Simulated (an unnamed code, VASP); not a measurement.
# Ba: VASP beside the unnamed code

```
Ba
1.0
     0.00000    3.19847    3.19847
     3.19847    0.00000    3.19847
     3.19847    3.19847    0.00000
Ba
1
Direct
  0.00000 0.00000 0.00000
```

Alike in both runs: task single point; functional r2SCAN; k mesh 7 × 7 × 7; no spin polarisation.

```csv
,VASP,unnamed code
version,VASP 6.6.1,unnamed code
potentials or method,"VASP PAW PBE potentials, release 64 (Ba_sv)",PAW plane waves
plane-wave cutoff (eV),550,500
occupations,"methfessel-paxton of order 1, width 0.0115 eV","cold, width 0.0133 eV"
valence electrons in the cell,10,10
```

```csv
,VASP,unnamed code,unnamed code less VASP
gap on the k mesh at the Fermi level (eV),0.08,0.08,+0.006
pressure (GPa),0.3,0.3,-0.04
```

VASP's potentials were made for PBE, not for r2SCAN.

Spin-orbit coupling is off throughout.
